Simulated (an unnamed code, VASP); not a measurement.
## One calculation of CuAu3, two programs

```xyz
4
Lattice="-2.0168 2.0168 4.1358 2.0168 -2.0168 4.1358 2.0168 2.0168 -4.1358" Properties=species:S:1:pos:R:3 pbc="T T T"
Au    0.0000    0.0000    4.1358
Au    2.0168    0.0000    2.0679
Au    0.0000    2.0168    2.0679
Cu    0.0000    0.0000    0.0000
```

Change from the starting cell: volume scaled by 1.04.

Alike in both runs: task single point; functional PBEsol; k mesh 9 × 9 × 9; occupations fermi-dirac, width 0.05 eV; no spin polarisation.

|  | VASP | unnamed code |
| --- | --- | --- |
| version | VASP 6.6.1 | unnamed code |
| potentials or method | VASP PAW PBE potentials, release 64 (Au, Cu), cutoff 520 eV | all-electron LAPW, scalar-relativistic |

The unnamed code gave:

| Item | Value |
| --- | --- |
| gap on the k mesh at the Fermi level (eV) | none |
| pressure (GPa) | -9.7 |
| traceless stress, the component that is largest in VASP (GPa) | -0.18 |

**Question.** What did VASP give for the same quantities?

**Answer.** gap on the k mesh at the Fermi level (eV): none; pressure (GPa): -9.8; traceless stress, the component that is largest in VASP (GPa): -0.20.

VASP's potentials were made for PBE, not for PBEsol. A gap of «none» marks a metal or a gap that the smearing closes. The unnamed code ran all-electron here, and VASP with PAW potentials.

Spin-orbit coupling is off throughout.

Cost of the runs:

|  | VASP | unnamed code |
| --- | --- | --- |
| wall time | not given | 124 s |
| run on | 1 core | 2 threads |
| processor | Intel Xeon Platinum 8259CL (Skylake/Cascade Lake) | Intel Xeon at 2.5 GHz (Skylake/Cascade Lake) |
| launch command | `mpirun -np 1 vasp_std > vasp.out` | `dft run input.yaml --threads 2 --pin off --max-ram 8192MiB --backend cpu --events-out ev --progress --plain --runs-dir out` |

Each time is that of a single run on a shared host, so it is rough. A time includes anything else that the run computed. The unnamed code was a development build. These times show the scale of the cost.
